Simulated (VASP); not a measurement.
Write the native input for VASP 6.6.1 that does the following.

```yaml
Task: single point
Functional: PBE
Dispersion: D3(BJ)
Potentials_or_basis: VASP PAW PBE potentials, release 64 (C, H, O)
Cutoff: 520 eV
k_mesh: 1 × 1 × 1
Occupations: fermi-dirac, width 0.02 eV
Spin: no spin polarisation
Dipole_correction: no
Further_INCAR_settings: LREAL = Auto; ALGO = Normal; EDIFF = 1e-06; NBANDS = 73
```

The structure of H22C11O5 lies in POSCAR:

```
H22C11O5
1.0
    7.6105120000      0.0000000000      0.0000000000
    0.0000000000      7.6105120000      0.0000000000
    0.0000000000      0.0000000000      7.6105120000
C H O
11 22 5
Direct
    0.7520124796      0.5644429705      0.8000250180
    0.7795007747      0.4702574544      0.6531755025
    0.2805461709      0.2324810735      0.7753486231
    0.1534193757      0.1353128410      0.7017136298
    0.1420403778      1.0375123251      0.1893039522
    0.1552457969      0.8766821470      0.1285853041
    0.4124558243      0.5609083857      0.2127057943
    0.8566309336      0.4636218956      0.1530908827
    0.8148466227      0.8366585586      0.5045521247
    0.2624921950      0.7193996935      0.6106947864
    0.6780621330      0.0183824689      0.8789158995
    0.6034548004      0.5913793973      0.8236502354
    0.8462768339      0.6293269099      0.8835148016
    0.6716236700      0.4091314750      0.5777272278
    0.8998343344      0.4073838922      0.6046505150
    0.4103271896      0.2471318618      0.7132503043
    0.2495364307      0.3258256475      0.8965625440
    0.1766241220      0.0485118478      0.5798952817
    0.0168451216      0.1520265654      0.7357323660
    0.2578670134      1.1118568632      0.2350170396
    0.0165823272      1.1085325140      0.2098938941
    0.2915703963      0.8520583109      0.0886536937
    0.0476446263      0.8043348463      0.1022533044
    0.4261211335      0.5899997267      0.0714406600
    0.4378154847      0.6699549255      0.2953940550
    0.7954129762      0.3311340945      0.1400431403
    1.0069887545      0.4732664504      0.1584124695
    0.9317638550      0.8637132429      0.5692783876
    0.7871743714      0.6938297975      0.4612436062
    0.2719527937      0.8180921336      0.4992962366
    0.1830888645      0.5848226768      0.6039146906
    0.5850197727      0.0828327976      0.7854924872
    0.7053796118     -0.1382692781      0.8488916383
    0.3601071781      0.4181716026      0.2694299674
    0.7670574595      0.5968586608      0.1922998085
    0.7093346676      0.9476760565      0.4560008578
    0.3141707155      0.7662953557      0.7487012700
    0.7612365633      0.0978514980      0.9832190002
```

The input as run:

INCAR

```
SYSTEM = H22C11O5
ALGO     = Normal         ! electronic algorithm
EDIFF    = 1E-6           ! SCF threshold, eV
ENCUT    = 520            ! plane-wave cutoff, eV
GGA      = PE             ! functional
GGA_COMPAT= .False.      
ISIF     = 2              ! what is computed and relaxed
ISMEAR   = -1             ! smearing method
IVDW     = 12             ! dispersion correction
LASPH    = .True.         ! aspherical terms in the spheres
LCHARG   = .False.        ! write CHGCAR
LREAL    = Auto         
LWAVE    = .False.        ! write WAVECAR
NBANDS   = 73             ! bands
NELM     = 120            ! most SCF steps
PREC     = Accurate       ! precision mode
SIGMA    = 0.02           ! smearing width, eV
```

KPOINTS

```
k-points
0
Gamma
  1 1 1
  0 0 0
```

Potentials or basis: VASP PAW PBE potentials, release 64 (C, H, O).

The run is started by

```console
$ cat potpaw_PBE.64/C/POTCAR potpaw_PBE.64/H/POTCAR potpaw_PBE.64/O/POTCAR > POTCAR
$ mpirun -np 1 vasp_gam > vasp.out
```

It gave:

```json
{"Pressure": "-0.1 GPa", "Largest force": "4.510 eV/Å", "Band gap on the k mesh": "2.67 eV", "Dispersion energy per atom": "-0.046 eV"}
```

Caveat: the k points lie up to 0.83 Å⁻¹ apart; the atoms stand as in a frame of molecular dynamics.

Wall time 120 s on 1 thread of Intel Xeon 8481C, on a shared host, peak memory 0.46 GiB.
